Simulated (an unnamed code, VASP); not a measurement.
## Two plane-wave programs on SiC4

```
Si C
1.0
     2.47024    0.00000    0.00000
    -1.23512    2.13929    0.00000
     0.00000    0.00000   24.11488
Si C
2 8
Cartesian
  1.2351 0.7131 4.1519
  0.0000 1.4262 19.9629
  1.2351 0.7131 0.0002
  1.2351 0.7131 8.3299
  1.2351 0.7131 12.0572
  1.2351 0.7131 15.7841
  0.0000 1.4262 24.1146
  0.0000 1.4262 8.3308
  0.0000 1.4262 12.0577
  0.0000 1.4262 15.7850
```

Alike in both runs: task single point; functional PBE; k mesh 6 × 6 × 1; occupations gaussian, width 0.1 eV; collinear spin.

|  | VASP | unnamed code |
| --- | --- | --- |
| version | VASP 6.6.1 | unnamed code |
| potentials or method | VASP PAW PBE potentials, release 64 (Si, C) | scalar-relativistic, plane waves, PAW |
| plane-wave cutoff (eV) | 520 | 420 |
| valence electrons in the cell | 40 | 40 |

```tsv
	VASP	unnamed code	unnamed code less VASP
gap on the k mesh at the Fermi level (eV)	none	none	-
pressure (GPa)	0.4	0.2	-0.21
traceless stress, the component that is largest in VASP (GPa)	-0.19	0.09	+0.281
rms of the force components (eV/Å)	0.005	0.005	0.0000
net moment per atom (μB)	0.02	0.02	-0.001
```

Atom by atom the forces differ by 0.000 eV/Å (rms over components). A gap of «none» marks a metal or a gap that the smearing closes. The unnamed code's warnings: seeded moment not kept.

The k mesh is coarse, so the values compare programs but aren't converged.

Cost of the runs:

|  | VASP | unnamed code |
| --- | --- | --- |
| wall time | not given | 11 s |
| run on | 1 core | 1 thread |
| processor | Intel Xeon 6975P-C (Granite Rapids) | Intel Xeon at 2.7 GHz |
| launch command | `mpirun -np 1 vasp_std > vasp.out` | `dft run input.yaml --threads 1 --pin off --max-ram 2560MiB --backend cpu --events-out ev --progress --plain --runs-dir out` |

Each run was timed once on a host shared with other jobs, which can slow it. A time includes anything else that the run computed. The unnamed code was a development build. These times show the scale of the cost.
